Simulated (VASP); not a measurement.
A run of VASP 6.6.1:

INCAR

```
SYSTEM = Cd
PREC = Accurate
ENCUT = 500
EDIFF = 1E-6
ISMEAR = 0
SIGMA = 0.1
LREAL = .FALSE.
LASPH = .TRUE.
NELM = 120
ALGO = Normal
ISIF = 2
LWAVE = .FALSE.
LCHARG = .TRUE.
GGA = PS
LELF = .TRUE.
LVHAR = .TRUE.
NBANDS = 58
GGA_COMPAT = .FALSE.
```

File KPOINTS:

```
Automatic mesh
0
G
  4 4 4
  0 0 0
```

The input POSCAR:

```
Cd
1.0
    5.5953303626      0.0000000000      0.0000000000
    0.0000000000      5.5953303626      0.0000000000
    0.0000000000      0.0000000000      5.5953303626
Cd
8
Direct
    0.5000000000      0.5000000000      0.5000000000
    0.0000000000      0.0000000000      0.0000000000
    0.2500000000      0.0000000000      0.5000000000
    0.5000000000      0.2500000000      0.0000000000
    0.5000000000      0.7500000000      0.0000000000
    0.7500000000      0.0000000000      0.5000000000
    0.0000000000      0.5000000000      0.7500000000
    0.0000000000      0.5000000000      0.2500000000
```

Potentials or basis: VASP PAW PBE potentials, release 64 (Cd).

Command:

```sh
$ cat potpaw_PBE.64/Cd/POTCAR > POTCAR
$ mpirun -np 1 vasp_std > vasp.out
```

Hardware: 1 thread of Intel Xeon 8259CL, on a shared host.

Task: Estimate the wall time of this run.

Result: Wall time 2.8 min on 1 thread of Intel Xeon 8259CL, on a shared host, peak memory 0.29 GiB. Counts: scf iterations 12, k points 10.
